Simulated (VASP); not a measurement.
**Ni: single point with PBE+U**

Crystal: Ni.

```xyz
1
Lattice="0.0000 1.7693 1.7693 1.7693 0.0000 1.7693 1.7693 1.7693 0.0000" Properties=species:S:1:pos:R:3 pbc="T T T"
Ni    0.0000    0.0000    0.0000
```

* Program: VASP 6.6.1
* Task: single point
* Functional: PBE
* Potentials or basis: VASP PAW PBE potentials, release 64 (Ni)
* Cutoff: 600 eV
* k mesh: 13 × 13 × 13
* Occupations: fermi-dirac, width 0.1 eV
* Spin: collinear spin, ferromagnetic start
* Starting moments: [2.0] μB
* Hubbard terms: Ni d U = 6.2 eV

```json
{
  "Pressure": "-10.4 GPa",
  "Net moment": "0.82 μB per cell",
  "Site moments": "Ni +0.87 μB",
  "Valence electrons inside the program's atomic spheres": "Ni 9.42"
}
```

Levels at points of the mesh, in eV from the Fermi level:
Spin up:
| k point | band 3 | band 4 | band 5 | band 6 | band 7 | band 8 |
| --- | --- | --- | --- | --- | --- | --- |
| (0.00, 0.00, 0.00) | -4.28 | -4.28 | -2.95 | -2.95 | 24.23 | 26.73 |
Spin down:
```
           k point  band 2  band 3  band 4  band 5  band 6  band 7
(0.00, 0.00, 0.00)   -2.21   -2.21   -1.37   -1.37   -1.37   23.81
```

Eigenvalues of the final occupation matrices:
```tsv
site	spin	trace	eigenvalues
site 1 d	1	4.74	0.95 0.95 0.95 0.95 0.95
site 1 d	2	3.82	0.65 0.65 0.65 0.93 0.93
```

It took 31 s on 1 thread of Intel Xeon 8481C, on a shared host, peak memory 0.15 GiB.

Caveat: the cell stands under tension; the U is typed as a test and isn't derived for this compound. The state reached can hang on the start; a lower one may exist.
